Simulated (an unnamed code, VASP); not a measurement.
Given: the input of a run of the unnamed code on TiO2.

The input input.yaml:

```yaml
crystal:
  lattice:
    - [-1.8921, 1.8921, 4.7573]
    - [1.8921, -1.8921, 4.7573]
    - [1.8921, 1.8921, -4.7573]
  atoms:
    - { symbol: Ti, position: [0.75, 0.25, 0.5] }
    - { symbol: Ti, position: [0.0, 0.0, 0.0] }
    - { symbol: O, position: [0.7919, 0.7919, 0.0] }
    - { symbol: O, position: [0.5419, 0.0419, 0.5] }
    - { symbol: O, position: [0.9581, 0.4581, 0.5] }
    - { symbol: O, position: [0.2081, 0.2081, 0.0] }
hamiltonian:
  xc: pbe
  pseudopotentials: { kind: paw }
kpoints:
  mp_grid: { grid: [8, 8, 8] }
scf:
  occupations: { method: fermi_dirac, width: 0.05 }
output:
  forces: true
  stress: true
  eigenvalues: true
relax:
  f_tol: 0.01
  max_steps: 40
```

Potentials or basis: unnamed-code PAW.

The run is started by

```console
$ dft run input.yaml --threads 2 --pin off --max-ram 5632MiB --backend cpu --events-out ev --progress --plain --runs-dir out
```

Q: Translate it to VASP 6.6.1. Potentials there: VASP PAW PBE potentials, release 64 (Ti_sv, O).

A: As run (the cutoff follows the program's own potentials):

Contents of INCAR:

```
SYSTEM = TiO2
PREC = Accurate
ENCUT = 520
EDIFF = 1E-7
ISMEAR = -1
SIGMA = 0.05
LREAL = .False.
LASPH = .True.
NELM = 80
ALGO = Normal
ISIF = 2
LWAVE = .False.
LCHARG = .False.
GGA = PE
IBRION = 2
NSW = 60
EDIFFG = -0.01
```

Contents of KPOINTS:

```
Automatic mesh
0
Gamma
  8 8 8
  0 0 0
```

File POSCAR:

```
TiO2
1.0
   -1.8921000000      1.8921000000      4.7573000000
    1.8921000000     -1.8921000000      4.7573000000
    1.8921000000      1.8921000000     -4.7573000000
Ti O
2 4
Direct
    0.7500000000      0.2500000000      0.5000000000
    0.0000000000      0.0000000000      0.0000000000
    0.7919000000      0.7919000000      0.0000000000
    0.5419000000      0.0419000000      0.5000000000
    0.9581000000      0.4581000000      0.5000000000
    0.2081000000      0.2081000000      0.0000000000
```

Potentials or basis: VASP PAW PBE potentials, release 64 (Ti_sv, O).

Launch:

```console
$ cat potpaw_PBE.64/Ti_sv/POTCAR potpaw_PBE.64/O/POTCAR > POTCAR
$ mpirun -np 1 vasp_std > vasp.out
```

Both were run:

|  | VASP | unnamed code | unnamed code less VASP |
| --- | --- | --- | --- |
| gap on the k mesh at the Fermi level, each at its own relaxed structure (eV) | 2.11 | 2.14 | +0.030 |

Time and hardware:

|  | unnamed code | VASP |
| --- | --- | --- |
| wall time | 11 s | not given |
| run on | 2 threads | 1 core |
| processor | Arm Neoverse V2 | Intel Xeon Platinum 8488C (Sapphire Rapids) |
| launch command | `dft run input.yaml --threads 2 --pin off --max-ram 5632MiB --backend cpu --events-out ev --progress --plain --runs-dir out` | `mpirun -np 1 vasp_std > vasp.out` |

Each run was timed once on a host shared with other jobs, which can slow it. The unnamed code's time covers its whole relaxation, of 4 steps. The unnamed code was a development build.
